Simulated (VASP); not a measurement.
# Ti5SiMo in VASP: further runs

The runs below take Ti5SiMo through single point, with PBE.

Program: VASP 6.6.1. These are calculated values, not measurements. Logs are shortened: lines on timing, memory, paths and dates and some standing lists are left out, and cuts for length are marked.

## (1) The cell of the first run

It takes space group P6/mmm (No. 191, hexagonal). Conventional cell: a = 5.090 Å, b = 5.090 Å, c = 9.209 Å, α = 90.00°, β = 90.00°, γ = 120.00°. Ti (site symmetry 6mm) has 1 Mo at 2.19 Å and 1 Si at 2.42 Å within 2.9 Å. Ti (site symmetry mmm) has 8 Ti at 2.54 to 3.51 Å and 2 Si at 2.54 Å within 3.6 Å. Within 3.2 Å of Si (site symmetry 6/mmm) lie 8 Ti at 2.42 to 2.54 Å. Mo (site symmetry 6/mmm) has 2 Ti at 2.19 Å within 2.9 Å.

The cell was generated, and may not be a known phase.

## (2) Single point, PBE

Contents of INCAR:

```
  PREC = Accurate
  ENCUT = 500
  EDIFF = 1E-6
  ISMEAR = 0
  SIGMA = 0.2
  LREAL = False
  LASPH = True
  NELM = 120
  ALGO = Normal
  ISIF = 2
  LWAVE = False
  LCHARG = False
  GGA = PE
  NBANDS = 48
  GGA_COMPAT = False
```

Contents of KPOINTS:

```
Automatic mesh
0
Gamma
  5 5 2
```

Contents of POSCAR:

```
Ti5SiMo
1.0
    5.0897672653     -0.0000000038      0.0000000000
   -2.5448836294      4.4078677530      0.0000000000
    0.0000000000      0.0000000000      9.2089207696
Ti Si Mo
5 1 1
Direct
    0.0000000000      0.0000000000      0.7624968588
    0.0000000000      0.0000000000      0.2375031412
    0.5000000000      0.0000000000      0.5000000000
    0.0000000000      0.5000000000      0.5000000000
    0.5000000000      0.5000000000      0.5000000000
    0.0000000000      0.0000000000      0.5000000000
    0.0000000000      0.0000000000      0.0000000000
```

Potentials or basis: VASP PAW PBE potentials, release 64 (Ti_sv, Si, Mo_sv).

Run with:

```
$ cat potpaw_PBE.64/Ti_sv/POTCAR potpaw_PBE.64/Si/POTCAR potpaw_PBE.64/Mo_sv/POTCAR > POTCAR
$ mpirun -np 1 vasp_std > vasp.out
```

OUTCAR:

```text
PREC = Accurate
   ENCUT = 500
   EDIFF = 1E-6
   ISMEAR = 0
   LREAL = False
   LASPH = True
   NELM = 120
   ISIF = 2
   GGA = PE

 ion  position               nearest neighbor table
   1  0.000  0.000  0.762-   7 2.19   6 2.42
   2  0.000  0.000  0.238-   7 2.19   6 2.42
   3  0.500  0.000  0.500-   4 2.54   4 2.54   6 2.54   6 2.54   5 2.54   5 2.54
   4  0.000  0.500  0.500-   3 2.54   3 2.54   5 2.54   5 2.54   6 2.54   6 2.54
   5  0.500  0.500  0.500-   6 2.54   6 2.54   4 2.54   4 2.54   3 2.54   3 2.54
   6  0.000  0.000  0.500-   1 2.42   2 2.42   5 2.54   5 2.54   3 2.54   3 2.54   4 2.54   4 2.54

   7  0.000  0.000  0.000-   1 2.19   2 2.19

  LATTYP: Found a hexagonal cell.
 ALAT       =     5.0897672653
 C/A-ratio  =     1.8093009542

  Lattice vectors:

 A1 = (   5.0897672653,  -0.0000000038,   0.0000000000)
 A2 = (  -2.5448836294,   4.4078677530,   0.0000000000)
 A3 = (   0.0000000000,   0.0000000000,   9.2089207696)

Analysis of symmetry for initial positions (statically):
=====================================================================
 Subroutine PRICEL returns:
 Original cell was already a primitive cell.

 Routine SETGRP: Setting up the symmetry group for a
 hexagonal supercell.

 Subroutine GETGRP returns: Found 24 space group operations
 (whereof 24 operations were pure point group operations)
 out of a pool of 24 trial point group operations.

The static configuration has the point symmetry D_6h.

Analysis of symmetry for dynamics (positions and initial velocities):
=====================================================================
 Subroutine PRICEL returns:
 Original cell was already a primitive cell.

 Routine SETGRP: Setting up the symmetry group for a
 hexagonal supercell.

 Subroutine GETGRP returns: Found 24 space group operations
 (whereof 24 operations were pure point group operations)
 out of a pool of 24 trial point group operations.

The dynamic configuration has the point symmetry D_6h.

 Subroutine INISYM returns: Found 24 space group operations
 (whereof 24 operations are pure point group operations),
 and found     1 'primitive' translations

----------------------------------------------------------------------------------------

                                     Primitive cell

  volume of cell :     206.6023

  direct lattice vectors                    reciprocal lattice vectors
     5.089767265 -0.000000004  0.000000000     0.196472638  0.113433530  0.000000000
    -2.544883629  4.407867753  0.000000000     0.000000000  0.226867061  0.000000000
     0.000000000  0.000000000  9.208920770     0.000000000  0.000000000  0.108590358

  length of vectors
     5.089767265  5.089767265  9.208920770     0.226867061  0.226867061  0.108590358

  position of ions in fractional coordinates (direct lattice)
     0.000000000  0.000000000  0.762496859
     0.000000000  0.000000000  0.237503141
     0.500000000  0.000000000  0.500000000
     1.000000000  0.500000000  0.500000000
     0.500000000  0.500000000  0.500000000
     0.000000000  0.000000000  0.500000000
     0.000000000  0.000000000  0.000000000

  ion indices of the primitive-cell ions
   primitive index   ion index
                 1           1
                 2           2
                 3           3
                 4           4
                 5           5
                 6           6
                 7           7

----------------------------------------------------------------------------------------

 KPOINTS: Automatic mesh

Automatic generation of k-mesh.
 Grid dimensions read from file:
 generate k-points for:    5    5    2

 Generating k-lattice:

  Cartesian coordinates                     Fractional coordinates (reciprocal lattice)
     0.039294528  0.022686706  0.000000000     0.200000000 -0.000000000  0.000000000
     0.000000000  0.045373412  0.000000000     0.000000000  0.200000000  0.000000000
     0.000000000  0.000000000  0.054295179     0.000000000  0.000000000  0.500000000

  Length of vectors
     0.045373412  0.045373412  0.054295179

  Shift w.r.t. Gamma in fractional coordinates (k-lattice)
     0.000000000  0.000000000  0.000000000

 Subroutine IBZKPT returns following result:
 ===========================================

 Found     10 irreducible k-points:

 Following reciprocal coordinates:
            Coordinates               Weight
  0.000000  0.000000  0.000000      1.000000
  0.200000  0.000000  0.000000      6.000000
  0.400000  0.000000  0.000000      6.000000
  0.200000  0.200000  0.000000      6.000000
  0.400000  0.200000  0.000000      6.000000
  0.000000  0.000000  0.500000      1.000000
  0.200000  0.000000  0.500000      6.000000
  0.400000  0.000000  0.500000      6.000000
  0.200000  0.200000  0.500000      6.000000
  0.400000  0.200000  0.500000      6.000000
   k-points           NKPTS =     10   k-points in BZ     NKDIM =     10   number of bands    NBANDS=     48
   number of dos      NEDOS =    301   number of ions     NIONS =      7
   total plane-waves  NPLWV = 112000
   dimension x,y,z NGX =    40 NGY =   40 NGZ =   70
   dimension x,y,z NGXF=    80 NGYF=   80 NGZF=  140
   ions per type =               5   1   1
   NGX,Y,Z   is equivalent  to a cutoff of  13.07, 13.07, 12.64 a.u.
   NGXF,Y,Z  is equivalent  to a cutoff of  26.13, 26.13, 25.27 a.u.
 SYSTEM =  unknown system
   PREC   = accura    normal or accurate (medium, high low for compatibility)
   ISTART =      0    job   : 0-new  1-cont  2-samecut
   ICHARG =      2    charge: 1-file 2-atom 10-const
   ISPIN  =      1    spin polarized calculation?
   LNONCOLLINEAR =      F non collinear calculations
   LSORBIT =      F    spin-orbit coupling
   LASPH  =      T    aspherical Exc in radial PAW
   ENCUT  =  500.0 eV  36.75 Ry    6.06 a.u.   9.28  9.28 16.79*2*pi/ulx,y,z
   NELM   =    120;   NELMIN=  2; NELMDL= -5     # of ELM steps
   EDIFF  = 0.1E-05   stopping-criterion for ELM
   LREAL  =      F    real-space projection
   EDIFFG = 0.1E-04   stopping-criterion for IOM
   NSW    =      0    number of steps for IOM
   IBRION =     -1    ionic relax: 0-MD 1-quasi-New 2-CG
   NFREE  =      0    steps in history (QN), initial steepest desc. (CG)
   ISIF   =      2    stress and relaxation
   ISYM   =      2    0-nonsym 1-usesym 2-fastsym
   POTIM  = 0.5000    time-step for ionic-motion
   TEBEG  =    0.0;   TEEND  =   0.0 temperature during run
   PSTRESS=    0.0 pullay stress
   NELECT =      78.0000    total number of electrons
   NUPDOWN=      -1.0000    fix difference up-down
   EMIN   =  10.00;   EMAX   =-10.00  energy-range for DOS
   EFERMI =   0.00;   METHOD = LEGACY
   ISMEAR =     0;   SIGMA  =   0.20  broadening in eV -4-tet -1-fermi 0-gaus
   EFERMI_NEDOS =   21; number of points for ismear=-14 and -15
   IALGO  =     38    algorithm
   IMIX   =      4    mixing-type and parameters
     AMIX     =   0.40;   BMIX     =  1.00
     AMIX_MAG =   1.60;   BMIX_MAG =  1.00
  volume/ion in A,a.u.               =      29.51       199.17
  Fermi-wavevector in a.u.,A,eV,Ry     =   1.183209  2.235940 19.047917  1.399982
  Thomas-Fermi vector in A             =   2.319447
   LORBIT       =      0    0 simple, 1 ext, 2 COOP (PROOUT), +10 PAW based schemes
   GGA     = PE    functional components
   LHFCALC =     F    Hartree Fock is set to
   AEXX    =    0.0000 exact exchange contribution
   IVDW    =     0    specifies the selected vdW correction
   LEPSILON=     F    determine dielectric tensor
   LRPA    =     F    only Hartree local field effects (RPA)
 non-spin polarized calculation
 Gauss-broadening in eV      SIGMA  =   0.20
  energy-cutoff  :      500.00
  volume of cell :      206.60
 maximum number of plane-waves:      5302
 NGX is ok and might be reduce to    40

 number of electron      77.9999975 magnetization

 Free energy of the ion-electron system (eV)
  ---------------------------------------------------
  ext. energy  EPLUGINS =         0.00000000
  ---------------------------------------------------
  free energy    TOTEN  =       -44.95372339 eV

  energy without entropy =      -44.69188708  energy(sigma->0) =      -44.82280524

 E-fermi :   3.2997     XC(G=0):  -8.5249

 val. band max:        3.2847210478   @ k =   0.4000   0.0000   0.5000
 cond. band min:       3.3102028815   @ k =   0.4000   0.0000   0.5000
 fundamental gap:      0.0254818337
 Fermi energy:         3.2996612769

 k-point     1 :       0.0000    0.0000    0.0000
  band No.  band energies     occupation
      1     -56.9441      2.00000
      2     -53.8004      2.00000
      3     -53.7578      2.00000
      4     -53.2053      2.00000
      5     -52.9393      2.00000
      6     -52.9393      2.00000
[... 40 lines left out ...]
     47       4.7162      0.00000
     48       4.7162      0.00000

 k-point     2 :       0.2000    0.0000    0.0000
  band No.  band energies     occupation
      1     -56.9441      2.00000
      2     -53.8004      2.00000
      3     -53.7578      2.00000
      4     -53.1835      2.00000
      5     -52.9622      2.00000
      6     -52.9395      2.00000
[... 40 lines left out ...]
     47       4.5281      0.00000
     48       4.6222      0.00000

 k-point     3 :       0.4000    0.0000    0.0000
  band No.  band energies     occupation
      1     -56.9441      2.00000
      2     -53.8004      2.00000
      3     -53.7578      2.00000
      4     -53.1325      2.00000
      5     -53.0151      2.00000
      6     -52.9397      2.00000
[... 346 lines left out ...]
     47       4.6548      0.00000
     48       4.6600      0.00000

 k-point    10 :       0.4000    0.2000    0.5000
  band No.  band energies     occupation
      1     -56.9441      2.00000
      2     -53.8005      2.00000
      3     -53.7577      2.00000
      4     -53.1013      2.00000
      5     -53.0467      2.00000
      6     -52.9398      2.00000
[... 40 lines left out ...]
     47       4.4799      0.00000
     48       4.5989      0.00000

------------------------ aborting loop because EDIFF is reached ----------------------------------------

  FORCE on cell =-STRESS in cart. coord.  units (eV):
  Direction    XX          YY          ZZ          XY          YZ          ZX
  --------------------------------------------------------------------------------------
  -------------------------------------------------------------------------------------
  Total       -0.1517849     -0.1517849      0.6690735      0.0000000     -0.0000000      0.0000000
  in kB       -1.1770747     -1.1770747      5.1885881      0.0000000     -0.0000000      0.0000000
  external PRESSURE =       0.9448129 kB  Pullay stress =       0.0000000 kB

 VOLUME and BASIS-vectors are now :
 -----------------------------------------------------------------------------
  energy-cutoff  :      500.00
  volume of cell :      206.60
      direct lattice vectors                 reciprocal lattice vectors
     5.089767265 -0.000000004  0.000000000     0.196472638  0.113433530  0.000000000
    -2.544883629  4.407867753  0.000000000     0.000000000  0.226867061  0.000000000
     0.000000000  0.000000000  9.208920770     0.000000000  0.000000000  0.108590358

 POSITION                                       TOTAL-FORCE (eV/Angst)
 -----------------------------------------------------------------------------------
      0.00000      0.00000      7.02177         0.000000      0.000000     -0.124385
      0.00000      0.00000      2.18715         0.000000     -0.000000      0.124385
      2.54488     -0.00000      4.60446        -0.000000      0.000000      0.000000
     -1.27244      2.20393      4.60446        -0.000000      0.000000      0.000000
      1.27244      2.20393      4.60446        -0.000000      0.000000      0.000000
      0.00000      0.00000      4.60446        -0.000000      0.000000      0.000000
      0.00000      0.00000      0.00000        -0.000000      0.000000      0.000000
 -----------------------------------------------------------------------------------
    total drift:                               -0.000000      0.000000     -0.000000

  FREE ENERGIE OF THE ION-ELECTRON SYSTEM (eV)
  ---------------------------------------------------
  free  energy   TOTEN  =       -44.9537233923 eV

  energy  without entropy=      -44.6918870778  energy(sigma->0) =      -44.82280524
```

Wall time 2.9 min (1 thread of Intel Xeon 8481C, shared host); peak memory 0.37 GiB.

What came out:

- Free energy: -44.9537 eV
- Pressure: 0.1 GPa
- Largest force: 0.124 eV/Å
- Band gap on the k mesh: zero (bands 39 and 40 overlap by 0.40 eV)

Forces in eV/Å, atoms in the order of the input:
```
Ti   0.000  0.000 -0.124
Ti   0.000  0.000  0.124
Ti   0.000  0.000  0.000
Ti   0.000  0.000  0.000
Ti   0.000  0.000  0.000
Si   0.000  0.000  0.000
Mo   0.000  0.000  0.000
```

## (3) Single point, PBE

This run uses another cell than the first one, of 16.60 Å³/atom.

Contents of INCAR:

```
PREC = Accurate
ENCUT = 500
EDIFF = 1E-6
ISMEAR = 0
SIGMA = 0.2
LREAL = F
LASPH = T
NELM = 120
ALGO = Normal
ISIF = 2
LWAVE = F
LCHARG = F
GGA = PE
NBANDS = 48
GGA_COMPAT = F
```

KPOINTS is that of step 2.

Contents of POSCAR:

```
Ti5SiMo
1.0
    5.2595235484      0.0000000000      0.0000000000
   -2.6297617742      4.5548810047      0.0000000000
    0.0000000000      0.0000000000      4.8496329867
Ti Si Mo
5 1 1
Direct
    0.4999338005      0.0000000000      0.5000000000
    0.0000000000      0.4999338005      0.5000000000
    0.5000661995      0.5000661995      0.5000000000
    0.3333333333      0.6666666667      0.0000000000
    0.6666666667      0.3333333333      0.0000000000
    0.0000000000      0.0000000000      0.5000000000
    0.0000000000      0.0000000000      0.0000000000
```

Potentials or basis: VASP PAW PBE potentials, release 64 (Ti_sv, Si, Mo_sv).

Run with:

```
$ cat potpaw_PBE.64/Ti_sv/POTCAR potpaw_PBE.64/Si/POTCAR potpaw_PBE.64/Mo_sv/POTCAR > POTCAR
$ mpirun -np 1 vasp_std > vasp.out
```

OUTCAR:

```text
PREC = Accurate
   ENCUT = 500
   EDIFF = 1E-6
   ISMEAR = 0
   LREAL = F
   LASPH = T
   NELM = 120
   ISIF = 2
   GGA = PE

 ion  position               nearest neighbor table
   1  0.500  0.000  0.500-   6 2.63   3 2.63   2 2.63   2 2.63   3 2.63   6 2.63   4 2.86   4 2.86
                             5 2.86   5 2.86
   2  0.000  0.500  0.500-   6 2.63   1 2.63   1 2.63   3 2.63   3 2.63   6 2.63   5 2.86   5 2.86
                             4 2.86   4 2.86
   3  0.500  0.500  0.500-   6 2.63   1 2.63   1 2.63   2 2.63   2 2.63   6 2.63   5 2.86   5 2.86
                             4 2.86   4 2.86
   4  0.333  0.667  0.000-   1 2.86   1 2.86   2 2.86   2 2.86   3 2.86   3 2.86   7 3.04   7 3.04
                             7 3.04
   5  0.667  0.333  0.000-   1 2.86   1 2.86   2 2.86   2 2.86   3 2.86   3 2.86   7 3.04   7 3.04
                             7 3.04
   6  0.000  0.000  0.500-   7 2.42   7 2.42   2 2.63   3 2.63   1 2.63   3 2.63   2 2.63   1 2.63

   7  0.000  0.000  0.000-   6 2.42   6 2.42   4 3.04   5 3.04   4 3.04   5 3.04   5 3.04   4 3.04

  LATTYP: Found a hexagonal cell.
 ALAT       =     5.2595235484
 C/A-ratio  =     0.9220669785

  Lattice vectors:
[... 179 lines left out ...]
 fundamental gap:      0.0049993018
 Fermi energy:         8.7601820271

 k-point     1 :       0.0000    0.0000    0.0000
  band No.  band energies     occupation
      1     -51.9431      2.00000
      2     -47.9914      2.00000
      3     -47.9500      2.00000
      4     -47.4162      2.00000
      5     -47.2310      2.00000
      6     -47.2310      2.00000
[... 499 lines left out ...]
     47      10.8979      0.00000
     48      11.0160      0.00000

------------------------ aborting loop because EDIFF is reached ----------------------------------------

  FORCE on cell =-STRESS in cart. coord.  units (eV):
  Direction    XX          YY          ZZ          XY          YZ          ZX
  --------------------------------------------------------------------------------------
  -------------------------------------------------------------------------------------
  Total       -0.2234958     -0.2234958     -0.1898051      0.0000000      0.0000000      0.0000000
  in kB       -3.0821059     -3.0821059     -2.6174971      0.0000000      0.0000000      0.0000000
  external PRESSURE =      -2.9272363 kB  Pullay stress =       0.0000000 kB

 VOLUME and BASIS-vectors are now :
 -----------------------------------------------------------------------------
  energy-cutoff  :      500.00
  volume of cell :      116.18
      direct lattice vectors                 reciprocal lattice vectors
     5.259523548  0.000000000  0.000000000     0.190131291  0.109772352  0.000000000
    -2.629761774  4.554881005  0.000000000     0.000000000  0.219544704  0.000000000
     0.000000000  0.000000000  4.849632987     0.000000000  0.000000000  0.206201171

 POSITION                                       TOTAL-FORCE (eV/Angst)
 -----------------------------------------------------------------------------------
      2.62941      0.00000      2.42482         0.003821      0.000000      0.000000
     -1.31471      2.27714      2.42482        -0.001911      0.003309      0.000000
      1.31505      2.27774      2.42482        -0.001911     -0.003309     -0.000000
     -0.00000      3.03659      0.00000        -0.000000      0.000000      0.000000
      2.62976      1.51829      0.00000        -0.000000      0.000000      0.000000
      0.00000      0.00000      2.42482        -0.000000      0.000000      0.000000
      0.00000      0.00000      0.00000        -0.000000      0.000000      0.000000
 -----------------------------------------------------------------------------------
    total drift:                                0.000000      0.000000     -0.000000

  FREE ENERGIE OF THE ION-ELECTRON SYSTEM (eV)
  ---------------------------------------------------
  free  energy   TOTEN  =       -55.3616504966 eV

  energy  without entropy=      -55.1691419983  energy(sigma->0) =      -55.26539625
```

stdout:

```text
POSCAR found type information on POSCAR TiSiMo
 POSCAR found :  3 types and       7 ions
 scaLAPACK will be used
 LDA part: xc-table for (Slater+PW92), standard interpolation
 POSCAR, INCAR and KPOINTS ok, starting setup
 FFT: planning ... GRIDC
 FFT: planning ... GRID_SOFT
 FFT: planning ... GRID
 WAVECAR not read
 entering main loop
```

It took 74 s on 1 thread of Intel Xeon (Emerald Rapids), shared host; peak memory 0.25 GiB.

Results:

| Quantity | Value |
| --- | --- |
| Free energy | -55.3617 eV |
| Pressure | -0.3 GPa |
| Largest force | 0.004 eV/Å |
| Band gap on the k mesh | zero (bands 39 and 40 overlap by 0.22 eV) |

Forces on the atoms (eV/Å):
```
Ti   0.004  0.000  0.000
Ti  -0.002  0.003  0.000
Ti  -0.002 -0.003  0.000
Ti   0.000  0.000  0.000
Ti   0.000  0.000  0.000
Si   0.000  0.000  0.000
Mo   0.000  0.000  0.000
```

Caveat: the k points lie up to 0.65 Å⁻¹ apart.

The gap in the log of VASP goes by the Fermi energy; the results here count the filled bands.